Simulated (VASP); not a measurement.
A run of VASP 6.6.1 is set up as follows.

INCAR

```
PREC     = Accurate       # precision mode
ENCUT    = 400            # plane-wave cutoff, eV
EDIFF    = 1E-8           # SCF threshold, eV
ISMEAR   = 0              # smearing method
SIGMA    = 0.01           # smearing width, eV
LREAL    = False          # projectors in reciprocal space
LASPH    = True           # aspherical terms in the spheres
NELM     = 120            # most SCF steps
ALGO     = Normal         # electronic algorithm
ISIF     = 2              # what is computed and relaxed
LWAVE    = False          # write WAVECAR
LCHARG   = False          # write CHGCAR
GGA      = PE             # functional
LEPSILON = True           # dielectric tensor by DFPT
GGA_COMPAT= False
```

The input KPOINTS:

```
regular mesh
0
Gamma
  5 5 3
```

Contents of POSCAR:

```
CdSe
1.0
    4.3460853832      0.0000000000      0.0000000000
   -2.1730426916      3.7638203488      0.0000000000
    0.0000000000      0.0000000000      7.0898398800
Cd Se
2 2
Direct
    0.6666666667      0.3333333333      0.4999533600
    0.3333333333      0.6666666667      0.9999533600
    0.6666666667      0.3333333333      0.8759066400
    0.3333333333      0.6666666667      0.3759066400
```

Potentials or basis: VASP PAW PBE potentials, release 64 (Cd, Se).

The run is started by

```sh
$ cat potpaw_PBE.64/Cd/POTCAR potpaw_PBE.64/Se/POTCAR > POTCAR
$ mpirun -np 1 vasp_std > vasp.out
```

**Question.** What does it give for the electronic dielectric tensor (diagonal)?

**Answer.** 21.03, 21.03, 19.25.

**Question.** Predict the Born charges (mean of the diagonal).

**Answer.** Cd +2.62; Se -2.62 e.

**Question.** What does it give for the band gap on the k mesh?

**Answer.** 0.60 eV.

Born effective charge tensors (e):
atom 1, Cd
```
2.60 0.00 0.00
0.00 2.60 0.00
0.00 0.00 2.66
```
atom 2, Cd
```
2.60 0.00 0.00
0.00 2.60 0.00
0.00 0.00 2.66
```
atom 3, Se
```
-2.60  0.00  0.00
 0.00 -2.60  0.00
 0.00  0.00 -2.66
```
atom 4, Se
```
-2.60  0.00  0.00
 0.00 -2.60  0.00
 0.00  0.00 -2.66
```

Caveat: the gap is small at this level, which inflates the dielectric constant; semilocal functionals underestimate gaps, and a narrow one can read as zero.

Time and hardware: the VASP run behind this (4 atoms in its input) took 4.2 min (wall time) on one MPI rank of Intel Xeon 8481C. The host was shared with other jobs, which can slow a run.
